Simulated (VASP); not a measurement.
Input of a VASP 6.6.1 run:

Contents of INCAR:

```
PREC = Accurate
ENCUT = 1340
EDIFF = 1E-6
ISMEAR = 0
SIGMA = 0.01
LREAL = F
LASPH = T
NELM = 120
ALGO = Normal
ISIF = 2
LWAVE = F
LCHARG = F
GGA = PE
NBANDS = 28
GGA_COMPAT = F
```

File KPOINTS:

```
regular mesh
0
Gamma
  6 6 6
```

Contents of POSCAR:

```
BaTiO3
1.0
    4.0524349834      0.0000000000      0.0000000000
    0.0000000000      4.0524349834      0.0000000000
    0.0000000000      0.0000000000      4.0708744845
Ba Ti O
1 1 3
Direct
    0.0000000000      0.0000000000      0.0000000000
    0.5000000000      0.5000000000      0.4900000000
    0.5000000000      0.5000000000      0.0190000000
    0.5000000000      0.0000000000      0.5170000000
    0.0000000000      0.5000000000      0.5170000000
```

Potentials or basis: VASP PAW PBE potentials, release 64 (Ba_sv, Ti_sv, O_h).

Launch:

```sh
$ cat potpaw_PBE.64/Ba_sv/POTCAR potpaw_PBE.64/Ti_sv/POTCAR potpaw_PBE.64/O_h/POTCAR > POTCAR
$ mpirun -np 1 vasp_std > vasp.out
```

(1) What does it give for the largest force?

(2) Predict the band gap on the k mesh.

(3) Estimate the pressure.

## Answers

(1) 0.520 eV/Å.

(2) 1.69 eV (least direct gap 2.01 eV).

(3) -2.4 GPa.

Caveat: spin-orbit coupling is left out, which moves the levels of the heavy elements.

Timing: the PBE single point behind this (5 atoms in its input) took 3.4 min of wall time on one MPI rank of Intel Xeon Platinum 8488C (Sapphire Rapids). The host was shared, so the time is rough.
